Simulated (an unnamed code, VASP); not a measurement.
# One calculation of PbS, two programs

```xyz
2
Lattice="0.0000 2.6934 2.6934 2.6934 0.0000 2.6934 2.6934 2.6934 0.0000" Properties=species:S:1:pos:R:3 pbc="T T T"
Pb    0.0000    0.0000    0.0000
S     2.6934    2.6934    2.6934
```

Alike in both runs: task relaxation of cell and atoms; functional PBE; k mesh 13 × 13 × 13; occupations fermi-dirac, width 0.08 eV; no spin polarisation.

|  | VASP | unnamed code |
| --- | --- | --- |
| version | VASP 6.6.1 | unnamed code |
| potentials or method | VASP PAW PBE potentials, release 64 (Pb_d, S) | PAW with the unnamed code's default frozen-core files, scalar-relativistic |
| plane-wave cutoff (eV) | 600 | 420 |
| valence electrons in the cell | 20 | 20 |

```csv
,VASP,unnamed code,unnamed code less VASP
relaxed volume (Å³/atom),27.09,27.11,+0.023
relaxed cell length with the largest relative difference (Å),4.247,4.249,+0.0012
```

Neither program's run includes spin-orbit coupling. Noted on VASP's run: the volume moved by over 15 %.

How long it took:

- unnamed code: 26 s of wall time on 1 thread of an Arm Neoverse V1, started by `dft run input.yaml --threads 1 --pin off --max-ram 3584MiB --backend cpu --events-out ev --progress --plain --runs-dir out`.

Each run was timed once on a host shared with other jobs, which can slow it. The unnamed code's time covers its whole relaxation, of 8 steps. The unnamed code was a development build.
